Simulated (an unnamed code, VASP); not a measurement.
## One calculation of GaAs, two programs

File INCAR:

```
PREC = Accurate ; ENCUT = 450
EDIFF = 1E-7 ; ISMEAR = 0
SIGMA = 0.01 ; LREAL = F
LASPH = T ; NELM = 120
ALGO = Normal ; ISIF = 2
LWAVE = F ; LCHARG = F
IBRION = 2 ; NSW = 80
EDIFFG = -5E-4 ; GGA_COMPAT = F
NELMIN = 4
```

File KPOINTS:

```
Automatic mesh
0
Gamma
  10 10 10
```

POSCAR

```
GaAs
1.0
    0.0222234997      2.8181825432      2.8181825432
    2.8181825432      0.0222234997      2.8181825432
    2.8181825432      2.8181825432      0.0222234997
Ga As
1 1
Direct
    0.0000000000      0.0000000000      0.0000000000
    0.2500000000      0.2500000000      0.2500000000
```

Input for the unnamed code:

```yaml
crystal:
  lattice:
    - [0.0222234997, 2.8181825432, 2.8181825432]
    - [2.8181825432, 0.0222234997, 2.8181825432]
    - [2.8181825432, 2.8181825432, 0.0222234997]
  atoms:
    - { symbol: Ga, position: [0.0, 0.0, 0.0] }
    - { symbol: As, position: [0.25, 0.25, 0.25] }
scf:
  occupations: { method: fixed }
output:
  forces: true
  stress: true
  eigenvalues: true
hamiltonian:
  xc: lda
relax:
  f_tol: 0.0005
  max_steps: 60
kpoints:
  mp_grid: { grid: [10, 10, 10] }
```

Alike in both runs: task relaxation of the atoms; functional LDA; k mesh 10 × 10 × 10; no spin polarisation.

```csv
,VASP,unnamed code
version,VASP 6.6.1,unnamed code
potentials or method,"VASP PAW LDA potentials, release 64 (Ga_d, As)","scalar-relativistic, plane waves, PAW"
plane-wave cutoff (eV),450,420
occupations,"gaussian, width 0.01 eV",fixed
valence electrons in the cell,18,28
```

```csv
,VASP,unnamed code,unnamed code less VASP
"gap on the k mesh at the Fermi level, each at its own relaxed structure (eV)",0.46,0.41,-0.048
```

LDA's correlation is that of Perdew and Zunger in VASP and of Perdew and Wang (1992) in the unnamed code. VASP's potentials hold 18 valence electrons a cell and the unnamed code's 28, so a difference there can come from the potentials and not from the codes. The unnamed code's warnings: stress scf threshold loose.

How long it took:

|  | unnamed code | VASP |
| --- | --- | --- |
| wall time | 8.2 s | not given |
| run on | 8 threads | 1 core |
| processor | Arm Neoverse N1 | Intel Xeon Platinum 8259CL (Skylake/Cascade Lake) |
| launch command | `dft run input.yaml --threads 8 --pin off --max-ram 12288MiB --backend cpu --events-out ev --progress --plain --runs-dir out` | `mpirun -np 1 vasp_std > vasp.out` |

Each time is that of a single run on a shared host, so it is rough. The unnamed code's time covers its whole relaxation, of 4 steps. The unnamed code was a development build.
